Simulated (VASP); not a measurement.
# Y in VASP: further runs

The runs below take Y through single point, relaxation of the atoms, with r2SCAN.

All numbers are computed with VASP 6.6.1; they aren't measurements. Logs are shortened: lines on timing, memory, paths and dates and some standing lists are left out, and cuts for length are marked.

### 1 The cell of the first run

The cell holds a slab with vacuum, 4 atoms: a = 3.647 Å, b = 3.647 Å, c = 20.596 Å, α = 90.00°, β = 90.00°, γ = 120.00°.

### 2 Single point, r2SCAN

The input, POSCAR:

```
Y
1.0
    3.6474000013      0.0000000000      0.0000000000
   -1.8237000006      3.1587410589      0.0000000000
    0.0000000000      0.0000000000     20.5959000000
Y
4
Direct
    0.3333333333      0.6666666667      0.2925149720
    0.6666666667      0.3333333333      0.4290819556
    0.3333333333      0.6666666667      0.5709180936
    0.6666666667      0.3333333333      0.7074849788
```

The input, INCAR.step1:

```
PREC = Accurate ; ENCUT = 520
ISMEAR = -1 ; SIGMA = 0.15
LREAL = False ; LASPH = True
NELM = 100 ; LDIPOL = True
IDIPOL = 3 ; DIPOL = 0.5 0.5 0.500
NBANDS = 30 ; GGA = PE
ALGO = Normal ; EDIFF = 1E-4
LWAVE = True ; LCHARG = False
```

The input, INCAR.step2:

```
PREC = Accurate ; ENCUT = 520
EDIFF = 1E-6 ; ISMEAR = -1
SIGMA = 0.15 ; LREAL = False
LASPH = True ; NELM = 100
ALGO = Normal ; ISIF = 2
LWAVE = False ; LCHARG = False
LDIPOL = True ; IDIPOL = 3
DIPOL = 0.5 0.5 0.500 ; METAGGA = R2SCAN
LMIXTAU = True ; NBANDS = 30
ISTART = 1
```

The input, KPOINTS:

```
Automatic mesh
0
Gamma
  5 5 1
```

Potentials or basis: VASP PAW PBE potentials, release 64 (Y_sv).

Run with:

```bash
$ cat potpaw_PBE.64/Y_sv/POTCAR > POTCAR
$ cp INCAR.step1 INCAR
$ mpirun -np 1 vasp_std > vasp.out
$ cp INCAR.step2 INCAR
$ mpirun -np 1 vasp_std > vasp.out
```

OUTCAR:

```text
PREC = Accurate
   ENCUT = 520
   EDIFF = 1E-6
   ISMEAR = -1
   LREAL = False
   LASPH = True
   NELM = 100
   ISIF = 2
   METAGGA = R2SCAN
   ISTART = 1

 ion  position               nearest neighbor table
   1  0.333  0.667  0.293-   2 3.51   2 3.51   2 3.51
   2  0.667  0.333  0.429-   1 3.51   1 3.51   1 3.51   3 3.60   3 3.60   3 3.60
   3  0.333  0.667  0.571-   4 3.51   4 3.51   4 3.51   2 3.60   2 3.60   2 3.60
   4  0.667  0.333  0.707-   3 3.51   3 3.51   3 3.51

  LATTYP: Found a hexagonal cell.
 ALAT       =     3.6474000013
 C/A-ratio  =     5.6467346583

  Lattice vectors:

 A1 = (   3.6474000013,   0.0000000000,   0.0000000000)
 A2 = (  -1.8237000006,   3.1587410589,   0.0000000000)
 A3 = (   0.0000000000,   0.0000000000,  20.5959000000)

Analysis of symmetry for initial positions (statically):
=====================================================================
 Subroutine PRICEL returns:
 Original cell was already a primitive cell.

 Routine SETGRP: Setting up the symmetry group for a
 hexagonal supercell.

 Subroutine GETGRP returns: Found 12 space group operations
 (whereof 12 operations were pure point group operations)
 out of a pool of 24 trial point group operations.

The static configuration has the point symmetry D_3d.

Analysis of symmetry for dynamics (positions and initial velocities):
=====================================================================
 Subroutine PRICEL returns:
 Original cell was already a primitive cell.

 Routine SETGRP: Setting up the symmetry group for a
 hexagonal supercell.

 Subroutine GETGRP returns: Found 12 space group operations
 (whereof 12 operations were pure point group operations)
 out of a pool of 24 trial point group operations.

The dynamic configuration has the point symmetry D_3d.

 Subroutine INISYM returns: Found 12 space group operations
 (whereof 12 operations are pure point group operations),
 and found     1 'primitive' translations

----------------------------------------------------------------------------------------

                                     Primitive cell

  volume of cell :     237.2893

  direct lattice vectors                    reciprocal lattice vectors
     3.647400001  0.000000000  0.000000000     0.274167900  0.158290911  0.000000000
    -1.823700001  3.158741059  0.000000000     0.000000000  0.316581822  0.000000000
     0.000000000  0.000000000 20.595900000     0.000000000  0.000000000  0.048553353

  length of vectors
     3.647400001  3.647400001 20.595900000     0.316581822  0.316581822  0.048553353

  position of ions in fractional coordinates (direct lattice)
     0.333333333  0.666666667  0.292514972
     0.666666667  0.333333333  0.429081956
     0.333333333  0.666666667  0.570918094
     0.666666667  0.333333333  0.707484979

  ion indices of the primitive-cell ions
   primitive index   ion index
                 1           1
                 2           2
                 3           3
                 4           4

----------------------------------------------------------------------------------------

 KPOINTS: Automatic mesh

Automatic generation of k-mesh.
 Grid dimensions read from file:
 generate k-points for:    5    5    1

 Generating k-lattice:

  Cartesian coordinates                     Fractional coordinates (reciprocal lattice)
     0.054833580  0.031658182  0.000000000     0.200000000  0.000000000  0.000000000
     0.000000000  0.063316364  0.000000000     0.000000000  0.200000000  0.000000000
     0.000000000  0.000000000  0.048553353     0.000000000  0.000000000  1.000000000

  Length of vectors
     0.063316364  0.063316364  0.048553353

  Shift w.r.t. Gamma in fractional coordinates (k-lattice)
     0.000000000  0.000000000  0.000000000

 Subroutine IBZKPT returns following result:
 ===========================================

 Found      5 irreducible k-points:

 Following reciprocal coordinates:
            Coordinates               Weight
  0.000000  0.000000  0.000000      1.000000
  0.200000  0.000000  0.000000      6.000000
  0.400000  0.000000  0.000000      6.000000
  0.200000  0.200000  0.000000      6.000000
  0.400000  0.200000  0.000000      6.000000
   k-points           NKPTS =      5   k-points in BZ     NKDIM =      5   number of bands    NBANDS=     30
   number of dos      NEDOS =    301   number of ions     NIONS =      4
   total plane-waves  NPLWV = 125440
   dimension x,y,z NGX =    28 NGY =   28 NGZ =  160
   dimension x,y,z NGXF=    56 NGYF=   56 NGZF=  320
   ions per type =               4
   NGX,Y,Z   is equivalent  to a cutoff of  12.76, 12.76, 12.91 a.u.
   NGXF,Y,Z  is equivalent  to a cutoff of  25.52, 25.52, 25.83 a.u.
 SYSTEM =  unknown system
   PREC   = accura    normal or accurate (medium, high low for compatibility)
   ISTART =      1    job   : 0-new  1-cont  2-samecut
   ICHARG =      0    charge: 1-file 2-atom 10-const
   ISPIN  =      1    spin polarized calculation?
   LNONCOLLINEAR =      F non collinear calculations
   LSORBIT =      F    spin-orbit coupling
   LASPH  =      T    aspherical Exc in radial PAW
   ENCUT  =  520.0 eV  38.22 Ry    6.18 a.u.   6.78  6.78 38.29*2*pi/ulx,y,z
   NELM   =    100;   NELMIN=  2; NELMDL=  0     # of ELM steps
   EDIFF  = 0.1E-05   stopping-criterion for ELM
   LREAL  =      F    real-space projection
   EDIFFG = 0.1E-04   stopping-criterion for IOM
   NSW    =      0    number of steps for IOM
   IBRION =     -1    ionic relax: 0-MD 1-quasi-New 2-CG
   NFREE  =      0    steps in history (QN), initial steepest desc. (CG)
   ISIF   =      2    stress and relaxation
   ISYM   =      2    0-nonsym 1-usesym 2-fastsym
   POTIM  = 0.5000    time-step for ionic-motion
   TEBEG  =    0.0;   TEEND  =   0.0 temperature during run
   PSTRESS=    0.0 pullay stress
   NELECT =      44.0000    total number of electrons
   NUPDOWN=      -1.0000    fix difference up-down
   EMIN   =  10.00;   EMAX   =-10.00  energy-range for DOS
   EFERMI =   0.00;   METHOD = LEGACY
   ISMEAR =    -1;   SIGMA  =   0.15  broadening in eV -4-tet -1-fermi 0-gaus
   EFERMI_NEDOS =   21; number of points for ismear=-14 and -15
   IALGO  =     38    algorithm
   IMIX   =      4    mixing-type and parameters
     AMIX     =   0.40;   BMIX     =  1.00
     AMIX_MAG =   1.60;   BMIX_MAG =  1.00
  volume/ion in A,a.u.               =      59.32       400.33
  Fermi-wavevector in a.u.,A,eV,Ry     =   0.933540  1.764135 11.857439  0.871497
  Thomas-Fermi vector in A             =   2.060252
   LORBIT       =      0    0 simple, 1 ext, 2 COOP (PROOUT), +10 PAW based schemes
   METAGGA = R2SCAN    functional components
   LHFCALC =     F    Hartree Fock is set to
   AEXX    =    0.0000 exact exchange contribution
   IVDW    =     0    specifies the selected vdW correction
   LEPSILON=     F    determine dielectric tensor
   LRPA    =     F    only Hartree local field effects (RPA)
 non-spin polarized calculation
  energy-cutoff  :      520.00
  volume of cell :      237.29
 maximum number of plane-waves:      6420
 NGX is ok and might be reduce to    28

 number of electron      44.0000003 magnetization

 dipolmoment           0.000000      0.000000      0.000000 electrons x Angstroem

 Free energy of the ion-electron system (eV)
  ---------------------------------------------------
  ext. energy  EPLUGINS =         0.00000000
  ---------------------------------------------------
  free energy    TOTEN  =       -79.83343784 eV

  energy without entropy =      -79.23288918  energy(sigma->0) =      -79.53316351

 E-fermi :   0.3326     XC(G=0):  -6.4526

 val. band max:        0.3150536762   @ k =   0.4000   0.2000   0.0000
 cond. band min:       0.3721055535   @ k =   0.2000   0.0000   0.0000
 fundamental gap:      0.0570518774
 Fermi energy:         0.3326212983

 k-point     1 :       0.0000    0.0000    0.0000
  band No.  band energies     occupation
      1     -44.3103      2.00000
      2     -44.3102      2.00000
      3     -43.7772      2.00000
      4     -43.7439      2.00000
      5     -23.7706      2.00000
      6     -23.7532      2.00000
      7     -23.3973      2.00000
      8     -23.3973      2.00000
      9     -23.3972      2.00000
     10     -23.3972      2.00000
     11     -23.2340      2.00000
     12     -22.9735      2.00000
     13     -22.9012      2.00000
     14     -22.9012      2.00000
     15     -22.8631      2.00000
     16     -22.8631      2.00000
     17      -4.3166      2.00000
     18      -3.6650      2.00000
     19      -2.7069      2.00000
     20      -1.8368      2.00000
     21       0.5086      0.47256
     22       0.5478      0.38476
     23       0.9958      0.02375
     24       1.6682      0.00027
     25       2.1086      0.00001
     26       2.1086      0.00001
     27       2.2055      0.00001
     28       2.2055      0.00001
     29       2.3103      0.00000
     30       2.3294      0.00000

 k-point     2 :       0.2000    0.0000    0.0000
  band No.  band energies     occupation
      1     -44.2971      2.00000
      2     -44.2970      2.00000
      3     -43.7616      2.00000
      4     -43.7339      2.00000
      5     -23.7382      2.00000
      6     -23.7306      2.00000
      7     -23.5414      2.00000
      8     -23.5373      2.00000
      9     -23.4292      2.00000
     10     -23.4290      2.00000
     11     -23.2133      2.00000
     12     -23.0501      2.00000
     13     -22.9822      2.00000
     14     -22.9590      2.00000
     15     -22.9372      2.00000
     16     -22.8878      2.00000
     17      -3.4999      2.00000
     18      -2.8819      2.00000
     19      -1.9684      2.00000
     20      -1.1129      1.99987
     21       0.3721      0.86914
     22       0.4283      0.69134
     23       0.6500      0.21507
     24       1.1605      0.00798
     25       1.2388      0.00475
     26       1.6254      0.00036
     27       1.8795      0.00007
     28       2.2147      0.00001
     29       2.6224      0.00000
     30       2.6497      0.00000

 k-point     3 :       0.4000    0.0000    0.0000
  band No.  band energies     occupation
      1     -44.2756      2.00000
      2     -44.2756      2.00000
      3     -43.7344      2.00000
      4     -43.7198      2.00000
      5     -23.7586      2.00000
      6     -23.7548      2.00000
      7     -23.6955      2.00000
      8     -23.6896      2.00000
      9     -23.4802      2.00000
     10     -23.4798      2.00000
     11     -23.2603      2.00000
     12     -23.2356      2.00000
     13     -23.0777      2.00000
     14     -22.9977      2.00000
     15     -22.9928      2.00000
     16     -22.9296      2.00000
     17      -1.8039      2.00000
     18      -1.5099      1.99999
     19      -1.0974      1.99986
     20      -0.6819      1.99769
     21      -0.1854      1.93868
     22       0.1152      1.61984
     23       0.2543      1.25544
     24       0.7756      0.09920
     25       0.8404      0.06551
     26       1.6377      0.00033
     27       1.7716      0.00014
     28       2.1644      0.00001
     29       2.3208      0.00000
     30       2.8225      0.00000

 k-point     4 :       0.2000    0.2000    0.0000
  band No.  band energies     occupation
      1     -44.2798      2.00000
      2     -44.2797      2.00000
      3     -43.7400      2.00000
      4     -43.7221      2.00000
      5     -23.7052      2.00000
      6     -23.7034      2.00000
      7     -23.6752      2.00000
      8     -23.6735      2.00000
      9     -23.5108      2.00000
     10     -23.5083      2.00000
     11     -23.2203      2.00000
     12     -23.1616      2.00000
     13     -23.0885      2.00000
     14     -22.9921      2.00000
     15     -22.9911      2.00000
     16     -22.9559      2.00000
     17      -2.1521      2.00000
     18      -1.6604      2.00000
     19      -0.9227      1.99954
     20      -0.1450      1.92046
     21       0.0441      1.74510
     22       0.1483      1.54732
     23       0.3044      1.09363
     24       0.4937      0.50924
     25       0.4939      0.50892
     26       1.4850      0.00092
     27       1.5457      0.00061
     28       2.0185      0.00003
     29       2.3070      0.00000
     30       2.5412      0.00000

 k-point     5 :       0.4000    0.2000    0.0000
  band No.  band energies     occupation
      1     -44.2690      2.00000
      2     -44.2689      2.00000
      3     -43.7241      2.00000
      4     -43.7173      2.00000
      5     -23.7462      2.00000
      6     -23.7443      2.00000
      7     -23.6812      2.00000
      8     -23.6771      2.00000
      9     -23.5773      2.00000
     10     -23.5771      2.00000
     11     -23.2437      2.00000
     12     -23.2253      2.00000
     13     -23.0993      2.00000
     14     -23.0698      2.00000
     15     -23.0024      2.00000
     16     -22.9997      2.00000
     17      -0.8596      1.99929
     18      -0.7222      1.99824
     19      -0.5244      1.99342
     20      -0.4850      1.99145
     21      -0.1038      1.89665
     22       0.2173      1.36644
     23       0.3151      1.05849
     24       0.8656      0.05567
     25       0.8967      0.04547
     26       1.0596      0.01559
     27       1.1707      0.00746
     28       1.6532      0.00030
     29       1.6928      0.00023
     30       2.8074      0.00000

------------------------ aborting loop because EDIFF is reached ----------------------------------------

 vacuum level on the upper side and lower side of the slab       (xc-potential included)        -0.088        -0.088

  FORCE on cell =-STRESS in cart. coord.  units (eV):
  Direction    XX          YY          ZZ          XY          YZ          ZX
  --------------------------------------------------------------------------------------
  -------------------------------------------------------------------------------------
  Total       -0.2121084     -0.2121084     -0.0025663     -0.0000000     -0.0000000      0.0000000
  in kB       -1.4321559     -1.4321559     -0.0173276     -0.0000000     -0.0000000      0.0000000
  external PRESSURE =      -0.9605465 kB  Pullay stress =       0.0000000 kB

 VOLUME and BASIS-vectors are now :
 -----------------------------------------------------------------------------
  energy-cutoff  :      520.00
  volume of cell :      237.29
      direct lattice vectors                 reciprocal lattice vectors
     3.647400001  0.000000000  0.000000000     0.274167900  0.158290911  0.000000000
    -1.823700001  3.158741059  0.000000000     0.000000000  0.316581822  0.000000000
     0.000000000  0.000000000 20.595900000     0.000000000  0.000000000  0.048553353

 POSITION                                       TOTAL-FORCE (eV/Angst)
 -----------------------------------------------------------------------------------
     -0.00000      2.10583      6.02461        -0.000000      0.000000     -0.006492
      1.82370      1.05291      8.83733        -0.000000      0.000000      0.016152
     -0.00000      2.10583     11.75857        -0.000000      0.000000     -0.016152
      1.82370      1.05291     14.57129         0.000000     -0.000000      0.006492
 -----------------------------------------------------------------------------------
    total drift:                                0.000000     -0.000000     -0.000003

  FREE ENERGIE OF THE ION-ELECTRON SYSTEM (eV)
  ---------------------------------------------------
  free  energy   TOTEN  =       -79.8334378397 eV

  energy  without entropy=      -79.2328891811  energy(sigma->0) =      -79.53316351

 vacuum level on the upper side and lower side of the slab         3.719         3.719
```

It took 8.6 min on 1 thread of AMD EPYC 7R13 (Zen 3), shared host; peak memory 0.36 GiB.

What came out:

```
Free energy            : -79.8334 eV
Largest force          : 0.016 eV/Å
Band gap on the k mesh : zero (bands 22 and 23 overlap by 0.29 eV)
```

Forces in eV/Å, atoms in the order of the input:
```
Y    0.000  0.000 -0.006
Y    0.000  0.000  0.016
Y    0.000  0.000 -0.016
Y    0.000  0.000  0.006
```

Caveat: the k points lie up to 0.40 Å⁻¹ apart; the PAW data sets were made with another functional, which shifts forces and pressure a little.

### 3 Relaxation of the atoms, r2SCAN

The input, POSCAR:

```
Y
1.0
    3.6474000000      0.0000000000      0.0000000000
   -1.8237000000      3.1587410600      0.0000000000
    0.0000000000      0.0000000000     20.5959000000
Y
4
Direct
    0.3333333300      0.6666666700      0.2913201171
    0.6666666700      0.3333333300      0.4304400390
    0.3333333300      0.6666666700      0.5695599610
    0.6666666700      0.3333333300      0.7086798829
```

The input, INCAR.step1:

```
SYSTEM = Y
PREC = Accurate
ENCUT = 520
ISMEAR = -1
SIGMA = 0.15
LREAL = .False.
LASPH = .True.
NELM = 100
LDIPOL = .True.
IDIPOL = 3
DIPOL = 0.5 0.5 0.500
GGA = PE
ALGO = Normal
EDIFF = 1E-4
LWAVE = .True.
LCHARG = .False.
```

The input, INCAR.step2:

```
SYSTEM = Y
PREC = Accurate
ENCUT = 520
EDIFF = 1E-6
ISMEAR = -1
SIGMA = 0.15
LREAL = .False.
LASPH = .True.
NELM = 100
ALGO = Normal
ISIF = 2
LWAVE = .False.
LCHARG = .False.
LDIPOL = .True.
IDIPOL = 3
DIPOL = 0.5 0.5 0.500
METAGGA = R2SCAN
LMIXTAU = .True.
IBRION = 2
NSW = 50
EDIFFG = -0.03
ISTART = 1
```

The input, KPOINTS:

```
regular mesh
0
Gamma
  5 5 1
  0 0 0
```

Potentials or basis: VASP PAW PBE potentials, release 64 (Y_sv).

Run with:

```bash
$ cat potpaw_PBE.64/Y_sv/POTCAR > POTCAR
$ cp INCAR.step1 INCAR
$ mpirun -np 1 vasp_std > vasp.out
$ cp INCAR.step2 INCAR
$ mpirun -np 1 vasp_std > vasp.out
```

Wall time 13 min (1 thread of AMD EPYC 7R13 (Zen 3), shared host); peak memory 0.36 GiB.

Results (log left out):

```
Free energy                  : -79.8329 eV
Energy gained by relaxing    : 1.5 meV/atom
Ionic steps                  : 3
Largest force after relaxing : 0.023 eV/Å
Band gap on the k mesh       : zero (bands 22 and 23 overlap by 0.29 eV)
```

Forces on the atoms (eV/Å):
```
Y    0.000  0.000  0.022
Y    0.000  0.000 -0.023
Y    0.000  0.000  0.023
Y    0.000  0.000 -0.022
```

The path:
```csv
step,energy change (eV),largest force (eV/Å),pressure (GPa)
1,0.0000,0.1677,-0.21
2,-0.0030,0.1189,-0.19
3,-0.0061,0.0235,-0.14
```

Final structure:
```cif
data_structure
_symmetry_space_group_name_H-M 'P 1'
_symmetry_Int_Tables_number 1
_cell_length_a 3.6474
_cell_length_b 3.6474
_cell_length_c 20.5959
_cell_angle_alpha 90.000
_cell_angle_beta 90.000
_cell_angle_gamma 120.000
_cell_volume 237.29
loop_
_atom_site_label
_atom_site_type_symbol
_atom_site_fract_x
_atom_site_fract_y
_atom_site_fract_z
_atom_site_occupancy
Y1 Y 0.33333 0.66667 0.29194 1
Y2 Y 0.66667 0.33333 0.42926 1
Y3 Y 0.33333 0.66667 0.57074 1
Y4 Y 0.66667 0.33333 0.70806 1
```

Levels at points of the mesh, in eV from the Fermi level:
| k point | band 19 | band 20 | band 21 | band 22 | band 23 | band 24 | band 25 | band 26 |
| --- | --- | --- | --- | --- | --- | --- | --- | --- |
| (0.00, 0.00, 0.00) | -3.05 | -2.17 | 0.18 | 0.22 | 0.66 | 1.30 | 1.78 | 1.78 |

Caveat: the k points lie up to 0.40 Å⁻¹ apart; the PAW data sets were made with another functional, which shifts forces and pressure a little.

The gap in the log of VASP goes by the Fermi energy; the results here count the filled bands.